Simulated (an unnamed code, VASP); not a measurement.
**Pb: VASP beside the unnamed code**

```
Pb
1.0
     0.00000    3.41592    3.41592
     3.41592    0.00000    3.41592
     3.41592    3.41592    0.00000
Pb
2
Direct
  0.25000 0.25000 0.25000
  0.00000 0.00000 0.00000
```

Change from the starting cell: volume scaled by 0.98.

Alike in both runs: task single point; functional PBEsol; k mesh 7 × 7 × 7; occupations fermi-dirac, width 0.05 eV; no spin polarisation.

|  | VASP | unnamed code |
| --- | --- | --- |
| version | VASP 6.6.1 | unnamed code |
| potentials or method | VASP PAW PBE potentials, release 64 (Pb_d), cutoff 520 eV | all-electron LAPW, scalar-relativistic |

|  | VASP | unnamed code | unnamed code less VASP |
| --- | --- | --- | --- |
| gap on the k mesh at the Fermi level (eV) | none | none | - |
| pressure (GPa) | 1.1 | 1.1 | +0.07 |

VASP's potentials were made for PBE, not for PBEsol. A gap of «none» marks a metal or a gap that the smearing closes. The unnamed code ran all-electron here, and VASP with PAW potentials.

Neither program's run includes spin-orbit coupling.

Cost of the runs:

|  | VASP | unnamed code |
| --- | --- | --- |
| wall time | not given | 15 s |
| run on | 1 core | 1 thread |
| processor | Intel Xeon Platinum 8488C (Sapphire Rapids) | Arm Neoverse V1 |
| launch command | `mpirun -np 1 vasp_std > vasp.out` | `dft run input.yaml --threads 1 --pin off --max-ram 3072MiB --backend cpu --events-out ev --progress --plain --runs-dir out` |

Each time is that of a single run on a host shared with other jobs, which can slow it. A time includes anything else that the run computed. The unnamed code was a development build. These times show the scale of the cost.
